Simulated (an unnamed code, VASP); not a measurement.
# Two plane-wave programs on ZrB2

File POSCAR:

```
ZrB2
1.0
    3.1675246600      0.0000000000      0.0000000000
   -1.5837623300      2.7431568200      0.0000000000
    0.0000000000      0.0000000000      3.5523880600
Zr B
1 2
Direct
    0.0000000000      0.0000000000      0.0000000000
    0.3333333300      0.6666666700      0.5000000000
    0.6666666700      0.3333333300      0.5000000000
```

The input INCAR.step1:

```
SYSTEM = ZrB2
ALGO = Normal
EDIFF = 1E-4
ENCUT = 520
GGA = PE
ISMEAR = 0
LASPH = .TRUE.
LCHARG = .FALSE.
LREAL = .FALSE.
LWAVE = .TRUE.
NBANDS = 16
NELM = 60
PREC = Accurate
SIGMA = 0.1
```

File INCAR.step2:

```
SYSTEM = ZrB2
ALGO = Normal
EDIFF = 1E-7
ENCUT = 520
ISIF = 2
ISMEAR = 0
ISTART = 1
LASPH = .TRUE.
LCHARG = .FALSE.
LMIXTAU = .TRUE.
LREAL = .FALSE.
LWAVE = .FALSE.
METAGGA = R2SCAN
NBANDS = 16
NELM = 60
PREC = Accurate
SIGMA = 0.1
```

The input KPOINTS:

```
k-points
0
G
  6 6 6
  0 0 0
```

Input for the unnamed code:

```yaml
crystal:
  lattice:
    - [3.16752466, 0.0, 0.0]
    - [-1.58376233, 2.74315682, 0.0]
    - [0.0, 0.0, 3.55238806]
  atoms:
    - { symbol: Zr, position: [0.0, 0.0, 0.0] }
    - { symbol: B, position: [0.33333333, 0.66666667, 0.5] }
    - { symbol: B, position: [0.66666667, 0.33333333, 0.5] }
basis:
  ecutwfc: 600.0
kpoints:
  mp_grid: { grid: [6, 6, 6] }
hamiltonian:
  xc: r2scan
  pseudopotentials: { kind: paw, paw: { folder: soft_1 } }
scf:
  occupations: { method: gaussian, width: 0.1 }
output:
  forces: true
  stress: true
  eigenvalues: true
```

Alike in both runs: task single point; functional r2SCAN; k mesh 6 × 6 × 6; occupations gaussian, width 0.1 eV; no spin polarisation.

|  | VASP | unnamed code |
| --- | --- | --- |
| version | VASP 6.6.1 | unnamed code |
| potentials or method | VASP PAW PBE potentials, release 64 (Zr_sv, B) | scalar-relativistic, plane waves, PAW |
| plane-wave cutoff (eV) | 520 | 600 |
| valence electrons in the cell | 18 | 18 |

The unnamed code gave:

| Quantity | Value |
| --- | --- |
| gap on the k mesh at the Fermi level (eV) | none |
| pressure (GPa) | 0.2 |
| traceless stress, the component that is largest in VASP (GPa) | -1.06 |

What did VASP give for the same quantities?

gap on the k mesh at the Fermi level (eV): none; pressure (GPa): 0.2; traceless stress, the component that is largest in VASP (GPa): -1.09.

VASP's potentials were made for PBE, not for r2SCAN. A gap of «none» marks a metal or a gap that the smearing closes. With one functional, cell and mesh, what is left measures potentials, basis and numerics.

The k mesh is coarse, so the values compare programs but aren't converged.

Time and hardware:

- unnamed code: 1 s of wall time on 4 threads of an Arm Neoverse V1, started by `dft run input.yaml --threads 4 --pin off --max-ram 10240MiB --backend cpu --events-out ev --progress --plain --runs-dir out`.

Each time is that of a single run on a shared host, so it is rough. A time includes anything else that the run computed. The unnamed code was a development build. These times show the scale of the cost.
